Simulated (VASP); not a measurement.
PbF2, 3 atoms in the cell. It takes space group I4/mmm (No. 139, tetragonal). The conventional cell has a = 4.166 Å, b = 4.166 Å, c = 6.002 Å, α = 90.00°, β = 90.00°, γ = 90.00°. Within 3.4 Å of Pb (site symmetry 4/mmm) lie 8 F at 2.57 Å. Within 3.4 Å of F (site symmetry -4m2) lie 4 Pb at 2.57 Å and 6 F at 2.95 to 3.00 Å.  This cell differs from its parent crystal: uniaxial x strain +1.9%.

- Program: VASP 6.6.1
- Task: single point
- Functional: PBE
- Potentials or basis: VASP PAW PBE potentials, release 64 (Pb_d, F)
- Cutoff: 600 eV
- k mesh: 8 × 8 × 8
- Occupations: fermi-dirac, width 0.02 eV
- Spin: no spin polarisation
- Dipole correction: no
- Further INCAR settings: ALGO = Normal; EDIFF = 1e-06; NBANDS = 21

Potentials or basis: VASP PAW PBE potentials, release 64 (Pb_d, F).

Launch:

```console
$ cat potpaw_PBE.64/Pb_d/POTCAR potpaw_PBE.64/F/POTCAR > POTCAR
$ mpirun -np 1 vasp_std > vasp.out
```

Hardware: 1 thread of Oxide Virtual Turin-like Processor, on a shared host.

**Question.** Estimate the wall time of this run.

**Answer.** Run time: 100 s on 1 thread of Oxide Virtual Turin-like Processor, with other jobs on the host, peak memory 0.21 GiB. Counts: scf iterations 14, k points 59.
